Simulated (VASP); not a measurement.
# GaAs (R3m) in VASP: single point with r2SCAN

Aim: the single point of GaAs with r2SCAN.

All numbers are computed with VASP 6.6.1; they aren't measurements. Logs are shortened: lines on timing, memory, paths and dates and some standing lists are left out, and cuts for length are marked.

## (1) The cell of the first run

Symmetry: R3m, No. 160, trigonal system. The conventional cell has a = 3.839 Å, b = 3.839 Å, c = 10.003 Å, α = 90.00°, β = 90.00°, γ = 120.00°. Within 3.2 Å of Ga (site symmetry 3m) lie 4 As at 2.39 to 2.44 Å. As (site symmetry 3m) has 4 Ga at 2.39 to 2.44 Å within 3.2 Å.

## (2) Single point, r2SCAN (epitaxial 111 strain -4.2%)

Contents of POSCAR:

```
GaAs
1.0
    0.1152347639      2.8298969017      2.8298969017
    2.8298969017      0.1152347639      2.8298969017
    2.8298969017      2.8298969017      0.1152347639
Ga As
1 1
Direct
    0.0029025950      0.0029025950      0.0029025950
    0.2470974050      0.2470974050      0.2470974050
```

Contents of INCAR.step1:

```
ALGO = Normal
EDIFF = 1E-4
ENCUT = 520
GGA = PE
ISMEAR = 0
LASPH = True
LCHARG = False
LREAL = False
LWAVE = True
NBANDS = 16
NELM = 100
PREC = Accurate
SIGMA = 0.01
```

Contents of INCAR.step2:

```
ALGO = Normal
EDIFF = 1E-7
ENCUT = 520
ISIF = 2
ISMEAR = 0
ISTART = 1
LASPH = True
LCHARG = True
LELF = True
LMIXTAU = True
LREAL = False
LVHAR = True
LWAVE = False
METAGGA = R2SCAN
NBANDS = 16
NELM = 100
PREC = Accurate
SIGMA = 0.01
```

Contents of KPOINTS:

```
k-points
0
Gamma
  8 8 8
```

Potentials or basis: VASP PAW PBE potentials, release 64 (Ga_d, As).

Launch:

```
$ cat potpaw_PBE.64/Ga_d/POTCAR potpaw_PBE.64/As/POTCAR > POTCAR
$ cp INCAR.step1 INCAR
$ mpirun -np 1 vasp_std > vasp.out
$ cp INCAR.step2 INCAR
$ mpirun -np 1 vasp_std > vasp.out
```

OUTCAR:

```text
EDIFF = 1E-7
   ENCUT = 520
   ISIF = 2
   ISMEAR = 0
   ISTART = 1
   LASPH = True
   LREAL = False
   METAGGA = R2SCAN
   NELM = 100
   PREC = Accurate

 ion  position               nearest neighbor table
   1  0.003  0.003  0.003-   2 2.39   2 2.39   2 2.39   2 2.44
   2  0.247  0.247  0.247-   1 2.39   1 2.39   1 2.39   1 2.44

  LATTYP: Found a trigonal (rhomboedric) cell.
 ALAT       =     4.0037372540
 COS(alpha) =     0.5402725528

  Lattice vectors:

 A1 = (   0.1152347639,   2.8298969017,   2.8298969017)
 A2 = (   2.8298969017,   0.1152347639,   2.8298969017)
 A3 = (   2.8298969017,   2.8298969017,   0.1152347639)

Analysis of symmetry for initial positions (statically):
=====================================================================
 Subroutine PRICEL returns:
 Original cell was already a primitive cell.

 Routine SETGRP: Setting up the symmetry group for a
 trigonal (rhombohedral) supercell.

 Subroutine GETGRP returns: Found  6 space group operations
 (whereof  6 operations were pure point group operations)
 out of a pool of 12 trial point group operations.

The static configuration has the point symmetry C_3v.

Analysis of symmetry for dynamics (positions and initial velocities):
=====================================================================
 Subroutine PRICEL returns:
 Original cell was already a primitive cell.

 Routine SETGRP: Setting up the symmetry group for a
 trigonal (rhombohedral) supercell.

 Subroutine GETGRP returns: Found  6 space group operations
 (whereof  6 operations were pure point group operations)
 out of a pool of 12 trial point group operations.

The dynamic configuration has the point symmetry C_3v.

 Subroutine INISYM returns: Found  6 space group operations
 (whereof  6 operations are pure point group operations),
 and found     1 'primitive' translations

----------------------------------------------------------------------------------------

                                     Primitive cell

  volume of cell :      42.5584

  direct lattice vectors                    reciprocal lattice vectors
     0.115234764  2.829896902  2.829896902    -0.187860205  0.180509761  0.180509761
     2.829896902  0.115234764  2.829896902     0.180509761 -0.187860205  0.180509761
     2.829896902  2.829896902  0.115234764     0.180509761  0.180509761 -0.187860205

  length of vectors
     4.003737254  4.003737254  4.003737254     0.316952685  0.316952685  0.316952685

  position of ions in fractional coordinates (direct lattice)
     0.002902595  0.002902595  0.002902595
     0.247097405  0.247097405  0.247097405

  ion indices of the primitive-cell ions
   primitive index   ion index
                 1           1
                 2           2

----------------------------------------------------------------------------------------

 KPOINTS: k-points

Automatic generation of k-mesh.
 Grid dimensions read from file:
 generate k-points for:    8    8    8

 Generating k-lattice:

  Cartesian coordinates                     Fractional coordinates (reciprocal lattice)
    -0.023482526  0.022563720  0.022563720     0.125000000  0.000000000  0.000000000
     0.022563720 -0.023482526  0.022563720     0.000000000  0.125000000  0.000000000
     0.022563720  0.022563720 -0.023482526     0.000000000  0.000000000  0.125000000

  Length of vectors
     0.039619086  0.039619086  0.039619086

  Shift w.r.t. Gamma in fractional coordinates (k-lattice)
     0.000000000  0.000000000  0.000000000

 Subroutine IBZKPT returns following result:
 ===========================================

 Found     65 irreducible k-points:

 Following reciprocal coordinates:
            Coordinates               Weight
  0.000000  0.000000  0.000000      1.000000
  0.125000 -0.000000 -0.000000      6.000000
  0.250000 -0.000000 -0.000000      6.000000
  0.375000 -0.000000 -0.000000      6.000000
  0.500000 -0.000000 -0.000000      3.000000
  0.125000  0.125000 -0.000000      6.000000
[... 16 lines left out ...]
  0.250000  0.125000  0.125000      6.000000
  0.375000  0.125000  0.125000      6.000000
 [... further k-points ...]
   k-points           NKPTS =     65   k-points in BZ     NKDIM =     65   number of bands    NBANDS=     16
   number of dos      NEDOS =    301   number of ions     NIONS =      2
   total plane-waves  NPLWV =  27000
   dimension x,y,z NGX =    30 NGY =   30 NGZ =   30
   dimension x,y,z NGXF=    60 NGYF=   60 NGZF=   60
   ions per type =               1   1
   NGX,Y,Z   is equivalent  to a cutoff of  12.46, 12.46, 12.46 a.u.
   NGXF,Y,Z  is equivalent  to a cutoff of  24.91, 24.91, 24.91 a.u.
 SYSTEM =  unknown system
   PREC   = accura    normal or accurate (medium, high low for compatibility)
   ISTART =      1    job   : 0-new  1-cont  2-samecut
   ICHARG =      0    charge: 1-file 2-atom 10-const
   ISPIN  =      1    spin polarized calculation?
   LNONCOLLINEAR =      F non collinear calculations
   LSORBIT =      F    spin-orbit coupling
   LASPH  =      T    aspherical Exc in radial PAW
   ENCUT  =  520.0 eV  38.22 Ry    6.18 a.u.   7.44  7.44  7.44*2*pi/ulx,y,z
   NELM   =    100;   NELMIN=  2; NELMDL=  0     # of ELM steps
   EDIFF  = 0.1E-06   stopping-criterion for ELM
   LREAL  =      F    real-space projection
   EDIFFG = 0.1E-05   stopping-criterion for IOM
   NSW    =      0    number of steps for IOM
   IBRION =     -1    ionic relax: 0-MD 1-quasi-New 2-CG
   NFREE  =      0    steps in history (QN), initial steepest desc. (CG)
   ISIF   =      2    stress and relaxation
   ISYM   =      2    0-nonsym 1-usesym 2-fastsym
   POTIM  = 0.5000    time-step for ionic-motion
   TEBEG  =    0.0;   TEEND  =   0.0 temperature during run
   PSTRESS=    0.0 pullay stress
   NELECT =      18.0000    total number of electrons
   NUPDOWN=      -1.0000    fix difference up-down
   EMIN   =  10.00;   EMAX   =-10.00  energy-range for DOS
   EFERMI =   0.00;   METHOD = LEGACY
   ISMEAR =     0;   SIGMA  =   0.01  broadening in eV -4-tet -1-fermi 0-gaus
   EFERMI_NEDOS =   21; number of points for ismear=-14 and -15
   IALGO  =     38    algorithm
   IMIX   =      4    mixing-type and parameters
     AMIX     =   0.40;   BMIX     =  1.00
     AMIX_MAG =   1.60;   BMIX_MAG =  1.00
  volume/ion in A,a.u.               =      21.28       143.60
  Fermi-wavevector in a.u.,A,eV,Ry     =   1.228864  2.322216 20.546244  1.510106
  Thomas-Fermi vector in A             =   2.363773
   LORBIT       =      0    0 simple, 1 ext, 2 COOP (PROOUT), +10 PAW based schemes
   METAGGA = R2SCAN    functional components
   LHFCALC =     F    Hartree Fock is set to
   AEXX    =    0.0000 exact exchange contribution
   IVDW    =     0    specifies the selected vdW correction
   LEPSILON=     F    determine dielectric tensor
   LRPA    =     F    only Hartree local field effects (RPA)
 non-spin polarized calculation
 Gauss-broadening in eV      SIGMA  =   0.01
  energy-cutoff  :      520.00
  volume of cell :       42.56
 maximum number of plane-waves:      1161
 NGX is ok and might be reduce to    30
   NGX = 15   NGY = 15   NGZ = 15

 number of electron      17.9999998 magnetization

 Free energy of the ion-electron system (eV)
  ---------------------------------------------------
  ext. energy  EPLUGINS =         0.00000000
  ---------------------------------------------------
  free energy    TOTEN  =       -26.95721410 eV

  energy without entropy =      -26.95721410  energy(sigma->0) =      -26.95721410

 E-fermi :   4.5561     XC(G=0): -10.5483

 val. band max:        4.4783487344   @ k =   0.0000   0.0000   0.0000
 cond. band min:       5.5378527120   @ k =   0.0000   0.0000   0.0000
 fundamental gap:      1.0595039776
 Fermi energy:         4.5560612664

 k-point     1 :       0.0000    0.0000    0.0000
  band No.  band energies     occupation
      1     -11.0888      2.00000
      2     -11.0888      2.00000
      3     -11.0870      2.00000
      4     -10.9822      2.00000
      5     -10.9822      2.00000
      6      -9.4024      2.00000
[... 8 lines left out ...]
     15      15.0666      0.00000
     16      15.0666      0.00000

 k-point     2 :       0.1250   -0.0000   -0.0000
  band No.  band energies     occupation
      1     -11.1117      2.00000
      2     -11.0840      2.00000
      3     -11.0817      2.00000
      4     -10.9830      2.00000
      5     -10.9819      2.00000
      6      -9.1831      2.00000
[... 8 lines left out ...]
     15      14.0804      0.00000
     16      14.2653      0.00000

 k-point     3 :       0.2500   -0.0000   -0.0000
  band No.  band energies     occupation
      1     -11.1575      2.00000
      2     -11.0737      2.00000
      3     -11.0706      2.00000
      4     -10.9838      2.00000
      5     -10.9797      2.00000
      6      -8.5733      2.00000
[... 8 lines left out ...]
     15      14.0200      0.00000
     16      14.2564      0.00000

 k-point     4 :       0.3750   -0.0000   -0.0000
  band No.  band energies     occupation
      1     -11.1955      2.00000
      2     -11.0659      2.00000
      3     -11.0618      2.00000
      4     -10.9821      2.00000
      5     -10.9749      2.00000
      6      -7.7444      2.00000
[... 8 lines left out ...]
     15      15.2553      0.00000
     16      15.8344      0.00000
[... 324 lines left out ...]
 k-point    22 :       0.1250    0.1250    0.1250
  band No.  band energies     occupation
      1     -11.1037      2.00000
      2     -11.0850      2.00000
      3     -11.0850      2.00000
      4     -10.9823      2.00000
      5     -10.9823      2.00000
      6      -9.2138      2.00000
[... 8 lines left out ...]
     15      14.3224      0.00000
     16      14.3224      0.00000

 k-point    23 :       0.2500    0.1250    0.1250
  band No.  band energies     occupation
      1     -11.1329      2.00000
      2     -11.0796      2.00000
      3     -11.0740      2.00000
      4     -10.9841      2.00000
      5     -10.9815      2.00000
      6      -8.8827      2.00000
[... 8 lines left out ...]
     15      14.0033      0.00000
     16      14.9594      0.00000

 k-point    24 :       0.3750    0.1250    0.1250
  band No.  band energies     occupation
      1     -11.1736      2.00000
      2     -11.0688      2.00000
      3     -11.0630      2.00000
      4     -10.9824      2.00000
      5     -10.9817      2.00000
      6      -8.1982      2.00000
[... 8 lines left out ...]
     15      14.3918      0.00000
     16      15.7305      0.00000

 [... further k-points ...]

------------------------ aborting loop because EDIFF is reached ----------------------------------------

  FORCE on cell =-STRESS in cart. coord.  units (eV):
  Direction    XX          YY          ZZ          XY          YZ          ZX
  --------------------------------------------------------------------------------------
  -------------------------------------------------------------------------------------
  Total        1.5347095      1.5347095      1.5347095     -0.7551218     -0.7551218     -0.7551218
  in kB       57.7764759     57.7764759     57.7764759    -28.4277092    -28.4277092    -28.4277092
  external PRESSURE =      57.7764759 kB  Pullay stress =       0.0000000 kB

 VOLUME and BASIS-vectors are now :
 -----------------------------------------------------------------------------
  energy-cutoff  :      520.00
  volume of cell :       42.56
      direct lattice vectors                 reciprocal lattice vectors
     0.115234764  2.829896902  2.829896902    -0.187860205  0.180509761  0.180509761
     2.829896902  0.115234764  2.829896902     0.180509761 -0.187860205  0.180509761
     2.829896902  2.829896902  0.115234764     0.180509761  0.180509761 -0.187860205

 POSITION                                       TOTAL-FORCE (eV/Angst)
 -----------------------------------------------------------------------------------
      0.01676      0.01676      0.01676         0.005513      0.005513      0.005513
      1.42699      1.42699      1.42699        -0.005513     -0.005513     -0.005513
 -----------------------------------------------------------------------------------
    total drift:                               -0.001350     -0.001350     -0.001350

  FREE ENERGIE OF THE ION-ELECTRON SYSTEM (eV)
  ---------------------------------------------------
  free  energy   TOTEN  =       -26.9572140993 eV

  energy  without entropy=      -26.9572140993  energy(sigma->0) =      -26.95721410
```

Wall time 2.3 min (1 thread of AMD EPYC 9R45 (Zen 5), shared host); peak memory 0.17 GiB.

Results:

| Item | Value |
| --- | --- |
| Free energy | -26.9572 eV |
| Pressure | 5.8 GPa |
| Largest force | 0.010 eV/Å |
| Band gap on the k mesh | 1.06 eV |

Forces in eV/Å, atoms in the order of the input:
```
Ga   0.006  0.006  0.006
As  -0.006 -0.006 -0.006
```

Caveat: the cell differs from its parent crystal (epitaxial 111 strain -4.2%); the cell stands under pressure; the PAW data sets were made with another functional, which shifts forces and pressure a little. A k mesh can miss the band edges.
